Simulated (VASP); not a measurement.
# BP in VASP: notebook, part 2 of 2

VASP 6.6.1. The steps go on from the part before.

## (3) Single point, r2SCAN

The input, POSCAR:

```
BP
1.0
    3.2037500377      0.0000000000      0.0000000000
   -1.6018750188      2.7745289200      0.0000000000
    0.0000000000      0.0000000000     24.6000000000
B P
1 1
Direct
    0.3333333333      0.6666666667      0.3333333333
    0.6666666667      0.3333333333      0.3333333333
```

The input, INCAR.step1:

```
ALGO = Normal
DIPOL = 0.5 0.5 0.333
EDIFF = 1E-5
ENCUT = 460
GGA = PE
GGA_COMPAT = F
IDIPOL = 3
ISMEAR = 0
LASPH = T
LCHARG = F
LDIPOL = T
LREAL = F
LWAVE = T
NBANDS = 11
NELM = 120
NELMDL = -8
PREC = Accurate
SIGMA = 0.01
```

The input, INCAR.step2:

```
ALGO = Normal
DIPOL = 0.5 0.5 0.333
EDIFF = 1E-6
ENCUT = 460
GGA_COMPAT = F
IDIPOL = 3
ISIF = 2
ISMEAR = 0
ISTART = 1
LASPH = T
LCHARG = F
LDIPOL = T
LMIXTAU = T
LREAL = F
LWAVE = F
METAGGA = R2SCAN
NBANDS = 11
NELM = 120
PREC = Accurate
SIGMA = 0.01
```

The input, KPOINTS:

```
k-points
0
Gamma
  9 9 1
```

Potentials or basis: VASP PAW PBE potentials, release 64 (B, P).

Run with:

```
$ cat potpaw_PBE.64/B/POTCAR potpaw_PBE.64/P/POTCAR > POTCAR
$ cp INCAR.step1 INCAR
$ mpirun -np 1 vasp_std > vasp.out
$ cp INCAR.step2 INCAR
$ mpirun -np 1 vasp_std > vasp.out
```

OUTCAR:

```text
EDIFF = 1E-6
   ENCUT = 460
   ISIF = 2
   ISMEAR = 0
   ISTART = 1
   LASPH = T
   LREAL = F
   METAGGA = R2SCAN
   NELM = 120
   PREC = Accurate

 ion  position               nearest neighbor table
   1  0.333  0.667  0.333-   2 1.85   2 1.85   2 1.85
   2  0.667  0.333  0.333-   1 1.85   1 1.85   1 1.85

  LATTYP: Found a hexagonal cell.
 ALAT       =     3.2037500377
 C/A-ratio  =     7.6785016654

  Lattice vectors:

 A1 = (   3.2037500377,   0.0000000000,   0.0000000000)
 A2 = (  -1.6018750188,   2.7745289200,   0.0000000000)
[... 349 lines left out ...]
  FORCE on cell =-STRESS in cart. coord.  units (eV):
  Direction    XX          YY          ZZ          XY          YZ          ZX
  --------------------------------------------------------------------------------------
  -------------------------------------------------------------------------------------
  Total       -0.1009862     -0.1009862     -0.0084127     -0.0000000      0.0000000     -0.0000000
  in kB       -0.7399280     -0.7399280     -0.0616402     -0.0000000      0.0000000     -0.0000000
  external PRESSURE =      -0.5138321 kB  Pullay stress =       0.0000000 kB

 VOLUME and BASIS-vectors are now :
 -----------------------------------------------------------------------------
  energy-cutoff  :      460.00
  volume of cell :      218.67
      direct lattice vectors                 reciprocal lattice vectors
     3.203750038  0.000000000  0.000000000     0.312134214  0.180210772  0.000000000
    -1.601875019  2.774528920  0.000000000     0.000000000  0.360421545  0.000000000
     0.000000000  0.000000000 24.600000000     0.000000000  0.000000000  0.040650407

 POSITION                                       TOTAL-FORCE (eV/Angst)
 -----------------------------------------------------------------------------------
     -0.00000      1.84969      8.20000        -0.000000      0.000000     -0.000000
      1.60188      0.92484      8.20000         0.000000     -0.000000      0.000000
 -----------------------------------------------------------------------------------
    total drift:                               -0.000000      0.000000     -0.000026

  FREE ENERGIE OF THE ION-ELECTRON SYSTEM (eV)
  ---------------------------------------------------
  free  energy   TOTEN  =       -16.4764786358 eV

  energy  without entropy=      -16.4764786358  energy(sigma->0) =      -16.47647864

 vacuum level on the upper side and lower side of the slab         1.278         1.274
```

OUTCAR.step1:

```text
EDIFF = 1E-5
   ENCUT = 460
   GGA = PE
   ISMEAR = 0
   LASPH = T
   LREAL = F
   NELM = 120
[... 383 lines left out ...]
     -0.00000      1.84969      8.20000        -0.000000      0.000000      0.000000
      1.60188      0.92484      8.20000         0.000000     -0.000000     -0.000000
 -----------------------------------------------------------------------------------
    total drift:                               -0.000000      0.000000      0.000073

  FREE ENERGIE OF THE ION-ELECTRON SYSTEM (eV)
  ---------------------------------------------------
  free  energy   TOTEN  =       -12.1695539064 eV

  energy  without entropy=      -12.1695539064  energy(sigma->0) =      -12.16955391

 vacuum level on the upper side and lower side of the slab         1.303         1.303
```

OSZICAR.step1:

```text
N       E                     dE             d eps       ncg     rms          rms(c)
DAV:   1     0.464301306880E+02    0.46430E+02   -0.23240E+03   264   0.424E+02
DAV:   2    -0.881949453469E+01   -0.55250E+02   -0.49126E+02   356   0.890E+01
DAV:   3    -0.129761791971E+02   -0.41567E+01   -0.41510E+01   362   0.326E+01
[... 14 lines left out ...]
DAV:  18    -0.121693314917E+02   -0.27493E-03   -0.25067E-05   320   0.172E-02    0.396E-03
DAV:  19    -0.121694704728E+02   -0.13898E-03   -0.11840E-05   321   0.107E-02    0.308E-03
DAV:  20    -0.121695362880E+02   -0.65815E-04   -0.58335E-06   342   0.736E-03    0.104E-03
DAV:  21    -0.121695465426E+02   -0.10255E-04   -0.45722E-07   367   0.234E-03    0.106E-03
DAV:  22    -0.121695539064E+02   -0.73638E-05   -0.23743E-07   331   0.155E-03
   1 F= -.12169554E+02 E0= -.12169554E+02  d E =-.171343E-24
```

Run time: 2.8 min. Hardware: 1 thread of Intel Xeon 8481C, shared host; peak memory 0.34 GiB.

Results:

```
Free energy            : -16.4765 eV
Band gap on the k mesh : 1.10 eV
```

Levels at points of the mesh, in eV from the valence-band top:
```
           k point  band 1  band 2  band 3  band 4  band 5  band 6  band 7  band 8
(0.00, 0.00, 0.00)  -14.45   -4.39   -1.75   -1.75    4.18    5.01    5.01    5.28
```

Caveat: the PAW data sets were made with another functional, which shifts forces and pressure a little.

## (4) Single point, PBE

The input, INCAR:

```
SYSTEM = BP
PREC = Accurate
ENCUT = 420
EDIFF = 1E-6
ISMEAR = 0
SIGMA = 0.01
LREAL = .False.
LASPH = .True.
NELM = 120
ALGO = Normal
ISIF = 2
LWAVE = .False.
LCHARG = .False.
LDIPOL = .True.
IDIPOL = 3
DIPOL = 0.5 0.5 0.333
GGA = PE
NBANDS = 11
GGA_COMPAT = .False.
NELMDL = -8
```

The input, KPOINTS:

```
regular mesh
0
Gamma
  6 6 1
  0 0 0
```

POSCAR is that of step 3.

Run with:

```
$ cat potpaw_PBE.64/B/POTCAR potpaw_PBE.64/P/POTCAR > POTCAR
$ mpirun -np 1 vasp_std > vasp.out
```

It took 23 s on 1 thread of Intel Xeon (Emerald Rapids), shared host; peak memory 0.28 GiB.

It converged, with:

```yaml
Free_energy: -12.1595 eV
Band_gap_on_the_k_mesh: 0.88 eV
```

Levels at points of the mesh, in eV from the valence-band top:
```tsv
k point	band 2	band 3	band 4	band 5	band 6	band 7
(0.00, 0.00, 0.00)	-4.18	-1.65	-1.65	3.75	4.68	4.68
(0.50, 0.00, 0.00)	-8.35	-3.65	-1.06	1.46	2.87	7.86
```

## (5) The runs side by side

| level | k mesh | cutoff (eV) | gap on the mesh (eV) |
| --- | --- | --- | --- |
| PBE | 9 × 9 × 1 | 420 | 0.90 |
| r2SCAN | 9 × 9 × 1 | 460 | 1.10 |
| PBE | 6 × 6 × 1 | 420 | 0.88 |

Alike in all rows: task single point; potentials or basis VASP PAW PBE potentials, release 64 (B, P); no spin polarisation; cell as given; smearing gaussian 0.01 eV.

On the cell as given the gap runs from 0.88 eV (PBE) to 1.10 eV (r2SCAN); the meshes differ, which moves gaps too.

Caveats: the PAW data sets were made with another functional, which shifts forces and pressure a little (at least some runs).

Absolute energies hang on the potentials; compare differences alone.
